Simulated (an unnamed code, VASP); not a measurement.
One calculation of Ti3H, two programs

File INCAR:

```
SYSTEM = Ti3H
ALGO = Normal ; DIPOL = 0.5 0.5 0.315
EDIFF = 1E-6 ; ENCUT = 520
GGA = PE ; IDIPOL = 3
ISIF = 2 ; ISMEAR = 0
LASPH = .True. ; LCHARG = .True.
LDIPOL = .True. ; LELF = .True.
LREAL = .False. ; LVACPOTAV = .True.
LVHAR = .True. ; LWAVE = .False.
NBANDS = 47 ; NELM = 100
PREC = Accurate ; SIGMA = 0.1
```

KPOINTS

```
k-points
0
Gamma
  6 6 1
  0 0 0
```

The input POSCAR:

```
Ti3H
1.0
    4.6037402164      0.0000000000      0.0000000000
   -2.3018701082      3.9869559799      0.0000000000
    0.0000000000      0.0000000000     22.4968206792
Ti H
6 2
Direct
    0.6666666667      0.3333333333      0.1778029019
    0.3333333333      0.6666666667      0.2195747837
    0.0000000000      0.0000000000      0.2613466656
    0.6666666667      0.3333333333      0.2980472718
    0.3333333333      0.6666666667      0.3304570052
    0.0000000000      0.0000000000      0.3776898434
    0.4294052260      1.0000000000      0.4261411342
    0.5705947740      1.0000000000      0.4261411342
```

Input for the unnamed code:

```yaml
crystal:
  lattice:
    - [4.6037402164, 0.0, 0.0]
    - [-2.3018701082, 3.9869559799, 0.0]
    - [0.0, 0.0, 22.4968206792]
  atoms:
    - { symbol: Ti, position: [0.6666666667, 0.3333333333, 0.1778029019] }
    - { symbol: Ti, position: [0.3333333333, 0.6666666667, 0.2195747837] }
    - { symbol: Ti, position: [0.0, 0.0, 0.2613466656] }
    - { symbol: Ti, position: [0.6666666667, 0.3333333333, 0.2980472718] }
    - { symbol: Ti, position: [0.3333333333, 0.6666666667, 0.3304570052] }
    - { symbol: Ti, position: [0.0, 0.0, 0.3776898434] }
    - { symbol: H, position: [0.429405226, 1.0, 0.4261411342] }
    - { symbol: H, position: [0.570594774, 1.0, 0.4261411342] }
basis:
  ecutwfc: 420
kpoints:
  mp_grid: { grid: [6, 6, 1] }
hamiltonian:
  xc: pbe
  pseudopotentials: { kind: paw, paw: { folder: soft_1 } }
scf:
  occupations: { method: gaussian, width: 0.1 }
output:
  forces: true
  eigenvalues: true
efield:
  axis: 3
  dipole_correction: true
  ramp_width: 0.04
```

Alike in both runs: task single point; functional PBE; k mesh 6 × 6 × 1; occupations gaussian, width 0.1 eV; no spin polarisation.

|  | VASP | unnamed code |
| --- | --- | --- |
| version | VASP 6.6.1 | unnamed code |
| potentials or method | VASP PAW PBE potentials, release 64 (Ti_sv, H) | scalar-relativistic, plane waves, PAW |
| plane-wave cutoff (eV) | 520 | 420 |
| valence electrons in the cell | 74 | 74 |

VASP gave:

| Quantity | Value |
| --- | --- |
| gap on the k mesh at the Fermi level (eV) | none |
| rms of the force components (eV/Å) | 1.660 |
| work function, face that differs most (eV) | 2.96 |

Q: Estimate the unnamed code's values.

A: gap on the k mesh at the Fermi level (eV): none; rms of the force components (eV/Å): 1.649; work function, face that differs most (eV): 2.96.

Atom by atom the forces differ by 0.012 eV/Å (rms over components). A gap of «none» marks a metal or a gap that the smearing closes.

Run times:

|  | unnamed code | VASP |
| --- | --- | --- |
| wall time | 47 s | not given |
| run on | 1 thread | 1 core |
| processor | Arm Neoverse V1 | AMD EPYC 7R13 |
| launch command | `dft run input.yaml --threads 1 --pin off --max-ram 3072MiB --backend cpu --events-out ev --progress --plain --runs-dir out` | `mpirun -np 1 vasp_std > vasp.out` |

Each time is that of a single run on a host shared with other jobs, which can slow it. A run may also have computed things that aren't shown. The unnamed code was a development build. These times show the scale of the cost.
